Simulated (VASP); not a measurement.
Input of a VASP 6.6.1 run:

File INCAR:

```
ALGO = Normal ; EDIFF = 1E-7
EDIFFG = -0.08 ; ENCUT = 600
GGA = PE ; GGA_COMPAT = False
IBRION = 2 ; ISIF = 3
ISMEAR = 0 ; LASPH = True
LCHARG = False ; LMAXMIX = 6
LREAL = False ; LWAVE = False
NELM = 200 ; NELMIN = 4
NSW = 36 ; PREC = Accurate
SIGMA = 0.15
```

Contents of KPOINTS:

```
k-points
0
Gamma
  3 3 2
```

File POSCAR:

```
HoAuF4
1.0
    4.4788631000      0.0000000000      0.0000000000
   -2.2394315500      3.8788092300      0.0000000000
    0.0000000000      0.0000000000      6.1836606800
Ho Au F
1 1 4
Direct
    0.0000000000      0.0000000000      0.5000000000
    0.0000000000      0.0000000000      0.0000000000
    0.3333333300      0.6666666700      0.5000000000
    0.6666666700      0.3333333300      0.5000000000
    0.0000000000      0.0000000000      0.7627860600
    0.0000000000      0.0000000000      0.2372139400
```

Potentials or basis: VASP PAW PBE potentials, release 64 (Ho_3, Au, F), 4f in core.

Command:

```bash
$ cat potpaw_PBE.64/Ho_3/POTCAR potpaw_PBE.64/Au/POTCAR potpaw_PBE.64/F/POTCAR > POTCAR
$ mpirun -np 1 vasp_std > vasp.out
```

(1) Estimate the relaxed cell.

(2) Estimate the relaxed volume.

(3) What does it give for the band gap on the k mesh?

Answers

(1) a = 4.035 Å, b = 4.035 Å, c = 8.202 Å, α = 90.00°, β = 90.00°, γ = 120.00°.

(2) 19.27 Å³/atom.

(3) 2.71 eV (least direct gap 3.45 eV).

Caveat: the k points lie up to 0.60 Å⁻¹ apart in the final cell; a cell axis changed by over 15 % at a fixed basis, so the end point is rough; spin-orbit coupling is left out, which moves the levels of the heavy elements; the 4f electrons are frozen in the core, so they carry no moment and show no levels.

The PBE cell relaxation behind this (6 atoms in its input) took 3.7 min of wall time on one MPI rank of Intel Xeon 6975P-C (Granite Rapids). The host was shared with other jobs, which can slow a run.
